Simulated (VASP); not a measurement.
# SiS2 (I-42d) in VASP: electric field gradients with PBE

Aim: the electric field gradients of SiS2 with PBE.

Program: VASP 6.6.1. These are calculated values, not measurements. Logs are shortened: lines on timing, memory, paths and dates and some standing lists are left out, and cuts for length are marked.

**1. The cell of the first run**

It takes space group I-42d (No. 122, tetragonal). Conventional cell: a = 5.420 Å, b = 5.420 Å, c = 8.718 Å, α = 90.00°, β = 90.00°, γ = 90.00°. Si (site symmetry -4) has 4 S at 2.13 Å within 2.8 Å. Within 2.8 Å of S (site symmetry 2) lie 2 Si at 2.13 Å.

**2. Electric field gradients, PBE**

Contents of INCAR:

```
SYSTEM = SiS2
ALGO = Normal
EDIFF = 1E-8
ENCUT = 400
GGA = PE
GGA_COMPAT = .False.
ISIF = 2
ISMEAR = -1
LASPH = .True.
LCHARG = .False.
LEFG = .True.
LREAL = .False.
LWAVE = .False.
NBANDS = 25
NELM = 120
PREC = Accurate
SIGMA = 0.01
```

Contents of KPOINTS:

```
k-points
0
Gamma
  9 9 9
  0 0 0
```

Contents of POSCAR:

```
SiS2
1.0
   -2.7100000000      2.7100000000      4.3590000000
    2.7100000000     -2.7100000000      4.3590000000
    2.7100000000      2.7100000000     -4.3590000000
Si S
2 4
Direct
    0.0000000000      0.0000000000      0.0000000000
    0.7500000000      0.2500000000      0.5000000000
    0.3750000000      0.3522000000      0.4772000000
    0.6478000000      0.1250000000      0.0228000000
    0.8750000000      0.8978000000      0.5228000000
    0.1022000000      0.6250000000      0.9772000000
```

Potentials or basis: VASP PAW PBE potentials, release 64 (Si, S).

Launch:

```console
$ cat potpaw_PBE.64/Si/POTCAR potpaw_PBE.64/S/POTCAR > POTCAR
$ mpirun -np 1 vasp_std > vasp.out
```

OUTCAR:

```text
SYSTEM = SiS2
   EDIFF = 1E-8
   ENCUT = 400
   GGA = PE
   ISIF = 2
   ISMEAR = -1
   LASPH = .True.
   LREAL = .False.
   NELM = 120
   PREC = Accurate

 ion  position               nearest neighbor table
   1  0.000  0.000  0.000-   3 2.13   4 2.13   5 2.13   6 2.13
   2  0.750  0.250  0.500-   3 2.13   4 2.13   5 2.13   6 2.13
   3  0.375  0.352  0.477-   1 2.13   2 2.13
   4  0.648  0.125  0.023-   1 2.13   2 2.13
   5  0.875  0.898  0.523-   1 2.13   2 2.13
   6  0.102  0.625  0.977-   1 2.13   2 2.13

  LATTYP: Found a body centered tetragonal cell.
 ALAT       =     5.4200000000
 C/A-ratio  =     1.6084870849

  Lattice vectors:

 A1 = (  -2.7100000000,   2.7100000000,   4.3590000000)
 A2 = (   2.7100000000,  -2.7100000000,   4.3590000000)
 A3 = (   2.7100000000,   2.7100000000,  -4.3590000000)

Analysis of symmetry for initial positions (statically):
=====================================================================
 Subroutine PRICEL returns:
 Original cell was already a primitive cell.

 Routine SETGRP: Setting up the symmetry group for a
 body centered tetragonal supercell.

 Subroutine GETGRP returns: Found  8 space group operations
 (whereof  4 operations were pure point group operations)
 out of a pool of 16 trial point group operations.

The static configuration has the point symmetry S_4 .
 The point group associated with its full space group is D_2d.

Analysis of symmetry for dynamics (positions and initial velocities):
=====================================================================
 Subroutine PRICEL returns:
 Original cell was already a primitive cell.

 Routine SETGRP: Setting up the symmetry group for a
 body centered tetragonal supercell.

 Subroutine GETGRP returns: Found  8 space group operations
 (whereof  4 operations were pure point group operations)
 out of a pool of 16 trial point group operations.

The dynamic configuration has the point symmetry S_4 .
 The point group associated with its full space group is D_2d.

 Subroutine INISYM returns: Found  8 space group operations
 (whereof  4 operations are pure point group operations),
 and found     1 'primitive' translations

----------------------------------------------------------------------------------------

                                     Primitive cell

  volume of cell :     128.0517

  direct lattice vectors                    reciprocal lattice vectors
    -2.710000000  2.710000000  4.359000000     0.000000000  0.184501845  0.114705208
     2.710000000 -2.710000000  4.359000000     0.184501845  0.000000000  0.114705208
     2.710000000  2.710000000 -4.359000000     0.184501845  0.184501845  0.000000000

  length of vectors
     5.804229579  5.804229579  5.804229579     0.217251503  0.217251503  0.260925012

  position of ions in fractional coordinates (direct lattice)
     0.000000000  0.000000000  0.000000000
     0.750000000  0.250000000  0.500000000
     0.375000000  0.352200000  0.477200000
     0.647800000  0.125000000  0.022800000
     0.875000000  0.897800000  0.522800000
     0.102200000  0.625000000  0.977200000

  ion indices of the primitive-cell ions
   primitive index   ion index
                 1           1
                 2           2
                 3           3
                 4           4
                 5           5
                 6           6

----------------------------------------------------------------------------------------

 KPOINTS: k-points

Automatic generation of k-mesh.
 Grid dimensions read from file:
 generate k-points for:    9    9    9

 Generating k-lattice:

  Cartesian coordinates                     Fractional coordinates (reciprocal lattice)
     0.000000000  0.020500205  0.012745023     0.111111111  0.000000000 -0.000000000
[... 55 lines left out ...]
   LSORBIT =      F    spin-orbit coupling
   LASPH  =      T    aspherical Exc in radial PAW
   ENCUT  =  400.0 eV  29.40 Ry    5.42 a.u.   9.47  9.47  9.47*2*pi/ulx,y,z
   NELM   =    120;   NELMIN=  2; NELMDL= -5     # of ELM steps
   EDIFF  = 0.1E-07   stopping-criterion for ELM
   LREAL  =      F    real-space projection
   EDIFFG = 0.1E-06   stopping-criterion for IOM
   NSW    =      0    number of steps for IOM
   IBRION =     -1    ionic relax: 0-MD 1-quasi-New 2-CG
   NFREE  =      0    steps in history (QN), initial steepest desc. (CG)
   ISIF   =      2    stress and relaxation
   ISYM   =      2    0-nonsym 1-usesym 2-fastsym
   POTIM  = 0.5000    time-step for ionic-motion
   TEBEG  =    0.0;   TEEND  =   0.0 temperature during run
   PSTRESS=    0.0 pullay stress
   NELECT =      32.0000    total number of electrons
   NUPDOWN=      -1.0000    fix difference up-down
   EMIN   =  10.00;   EMAX   =-10.00  energy-range for DOS
   EFERMI =   0.00;   METHOD = LEGACY
   ISMEAR =    -1;   SIGMA  =   0.01  broadening in eV -4-tet -1-fermi 0-gaus
   EFERMI_NEDOS =   21; number of points for ismear=-14 and -15
   IALGO  =     38    algorithm
   IMIX   =      4    mixing-type and parameters
     AMIX     =   0.40;   BMIX     =  1.00
     AMIX_MAG =   1.60;   BMIX_MAG =  1.00
  volume/ion in A,a.u.               =      21.34       144.02
  Fermi-wavevector in a.u.,A,eV,Ry     =   1.031169  1.948626 14.467193  1.063309
  Thomas-Fermi vector in A             =   2.165303
   LORBIT       =      0    0 simple, 1 ext, 2 COOP (PROOUT), +10 PAW based schemes
   GGA     = PE    functional components
   LHFCALC =     F    Hartree Fock is set to
   AEXX    =    0.0000 exact exchange contribution
   IVDW    =     0    specifies the selected vdW correction
   LEPSILON=     F    determine dielectric tensor
   LRPA    =     F    only Hartree local field effects (RPA)
 non-spin polarized calculation
  energy-cutoff  :      400.00
  volume of cell :      128.05
 maximum number of plane-waves:      2353
 NGX is ok and might be reduce to    40
   NGX = 19   NGY = 19   NGZ = 19

 number of electron      32.0000004 magnetization

 Free energy of the ion-electron system (eV)
  ---------------------------------------------------
  ext. energy  EPLUGINS =         0.00000000
  ---------------------------------------------------
  free energy    TOTEN  =       -31.05544341 eV

  energy without entropy =      -31.05544341  energy(sigma->0) =      -31.05544341

 E-fermi :   3.3977     XC(G=0):  -9.0380

 val. band max:        3.1870091655   @ k =  -0.3333   0.3333   0.3333
 cond. band min:       6.1681639213   @ k =   0.0000   0.0000   0.0000
 fundamental gap:      2.9811547558
 Fermi energy:         3.3976800053

 k-point     1 :       0.0000    0.0000    0.0000
  band No.  band energies     occupation
      1     -11.1620      2.00000
      2      -8.7115      2.00000
      3      -8.7115      2.00000
      4      -8.2188      2.00000
      5      -5.2060      2.00000
      6      -1.7157      2.00000
[... 661 lines left out ...]
     24      10.2585      0.00000
     25      11.3364      0.00000

 [... further k-points ...]

------------------------ aborting loop because EDIFF is reached ----------------------------------------

  FORCE on cell =-STRESS in cart. coord.  units (eV):
  Direction    XX          YY          ZZ          XY          YZ          ZX
  --------------------------------------------------------------------------------------
  -------------------------------------------------------------------------------------
  Total        2.6445687      2.6445687      2.2722964      0.0000000      0.0000000      0.0000000
  in kB       33.0887224     33.0887224     28.4308684      0.0000000      0.0000000      0.0000000
  external PRESSURE =      31.5361044 kB  Pullay stress =       0.0000000 kB

 VOLUME and BASIS-vectors are now :
 -----------------------------------------------------------------------------
  energy-cutoff  :      400.00
  volume of cell :      128.05
      direct lattice vectors                 reciprocal lattice vectors
    -2.710000000  2.710000000  4.359000000     0.000000000  0.184501845  0.114705208
     2.710000000 -2.710000000  4.359000000     0.184501845  0.000000000  0.114705208
     2.710000000  2.710000000 -4.359000000     0.184501845  0.184501845  0.000000000

 POSITION                                       TOTAL-FORCE (eV/Angst)
 -----------------------------------------------------------------------------------
      0.00000      0.00000      0.00000        -0.000000      0.000000      0.000000
      0.00000      2.71000      2.17950        -0.000000      0.000000     -0.000000
      1.23142      1.35500      1.08975         0.196709      0.000000     -0.000000
     -1.35500      1.47858      3.26925        -0.000000     -0.196709      0.000000
      1.47858      1.35500      5.44875        -0.196709      0.000000      0.000000
      4.06500      1.23142     -1.08975        -0.000000      0.196709     -0.000000
 -----------------------------------------------------------------------------------
    total drift:                               -0.000000     -0.000000      0.000000

  FREE ENERGIE OF THE ION-ELECTRON SYSTEM (eV)
  ---------------------------------------------------
  free  energy   TOTEN  =       -31.0554434101 eV

  energy  without entropy=      -31.0554434101  energy(sigma->0) =      -31.05544341

 Electric field gradients (V/A^2)
---------------------------------------------------------------------
 ion       V_xx      V_yy      V_zz      V_xy      V_xz      V_yz
---------------------------------------------------------------------
   1      -3.788    -3.788     7.576    -0.000    -0.000    -0.000
   2      -3.788    -3.788     7.576    -0.000    -0.000    -0.000
   3      12.183    23.452   -35.635    -0.001    -0.000   121.560
   4      23.452    12.183   -35.635    -0.001  -121.562    -0.000
   5      12.183    23.452   -35.635    -0.001    -0.000  -121.562
   6      23.452    12.183   -35.635    -0.001   121.560    -0.000
---------------------------------------------------------------------

 Electric field gradients after diagonalization (V/A^2)
 (convention: |V_zz| > |V_xx| > |V_yy|)
----------------------------------------------------------------------
 ion       V_xx      V_yy      V_zz     asymmetry (V_yy - V_xx)/ V_zz
----------------------------------------------------------------------
   1      -3.788    -3.788     7.576       0.000
   2      -3.788    -3.788     7.576       0.000
   3     119.007    12.183  -131.191       0.814
   4     119.008    12.183  -131.192       0.814
   5     119.008    12.183  -131.192       0.814
   6     119.007    12.183  -131.191       0.814
----------------------------------------------------------------------

           NMR quadrupolar parameters

 Cq : quadrupolar parameter    Cq=e*Q*V_zz/h
 eta: asymmetry parameters     (V_yy - V_xx)/ V_zz
 Q  : nuclear electric quadrupole moment in mb (millibarn)
----------------------------------------------------------------------
 ion       Cq(MHz)       eta       Q (mb)
----------------------------------------------------------------------
   1       0.018       0.000       1.000
   2       0.018       0.000       1.000
   3      -0.317       0.814       1.000
   4      -0.317       0.814       1.000
   5      -0.317       0.814       1.000
   6      -0.317       0.814       1.000
----------------------------------------------------------------------
```

Run time: 4 min. Hardware: 1 thread of Oxide Virtual Turin-like, shared host; peak memory 0.26 GiB.

Results:

- Free energy: -31.0554 eV
- Pressure: 3.2 GPa
- Largest force: 0.197 eV/Å
- Band gap on the k mesh: 2.98 eV (least direct gap 3.11 eV)
- Largest electric field gradient by atom: Si +7.6; S -131.2 V/Å²

Forces in eV/Å, atoms in the order of the input:
```
Si   0.000  0.000  0.000
Si   0.000  0.000  0.000
S    0.197  0.000  0.000
S    0.000 -0.197  0.000
S   -0.197  0.000  0.000
S    0.000  0.197  0.000
```

Electric field gradients, principal values (V/Å²):
```tsv
atom	least	middle	greatest (by size)
1 Si	-3.788	-3.788	7.576
2 Si	-3.788	-3.788	7.576
3 S	12.183	119.007	-131.191
4 S	12.183	119.008	-131.192
5 S	12.183	119.008	-131.192
6 S	12.183	119.007	-131.191
```

Caveat: the cell stands under pressure; without QUAD_EFG the Cq values of the log hold for a quadrupole moment of 1 mb, not for the nuclei.
